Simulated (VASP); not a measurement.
Crystal: Ba.

```
Ba
1.0
     4.47000    0.00000    0.00000
    -2.23500    3.87113    0.00000
     0.00000    0.00000    7.29951
Ba
2
Cartesian
  0.0000 2.5808 1.8249
  2.2350 1.2904 5.4746
```

This isn't the form of Ba at room conditions, which is bcc.

- Program: VASP 6.6.1
- Task: relaxation of cell and atoms
- Functional: PBEsol
- Potentials or basis: VASP PAW PBE potentials, release 64 (Ba_sv)
- Cutoff: 500 eV
- k mesh: 5 × 5 × 3
- Occupations: methfessel-paxton, width 0.05 eV
- Spin: no spin polarisation

At the start: pressure -0.7 GPa; volume 63.16 Å³/atom.

Problem. How do energy, volume and symmetry change on relaxing?

Solution. Over 3 steps the energy falls by 9.8 meV/atom and the volume is 58.69 Å³/atom (-7.1 %); space group P6_3/mmc (No. 194, to 0.1 Å) before and after.

The path:
| step | energy change (eV) | largest force (eV/Å) | pressure (GPa) | volume (Å³) |
| --- | --- | --- | --- | --- |
| 1 | 0.0000 | 0.0000 | -0.65 | 126.31 |
| 2 | -0.0146 | 0.0000 | -0.34 | 121.68 |
| 3 | -0.0196 | 0.0000 | -0.01 | 117.38 |

Final structure:
```yaml
crystal:
  lattice:
    - [4.35083, 0.00000, 0.00000]
    - [-2.17542, 3.76793, 0.00000]
    - [0.00000, 0.00000, 7.15997]
  atoms:
    - { symbol: Ba, position: [0.33333, 0.66667, 0.25000] }
    - { symbol: Ba, position: [0.66667, 0.33333, 0.75000] }
```

Caveat: the PAW data sets were made with another functional, which shifts forces and pressure a little.

Timing: the PBEsol cell relaxation behind this (2 atoms in its input) took 51 s (wall time) on one MPI rank of Intel Xeon 8481C. The command was `mpirun -np 1 vasp_std > vasp.out`. The host was shared with other jobs.
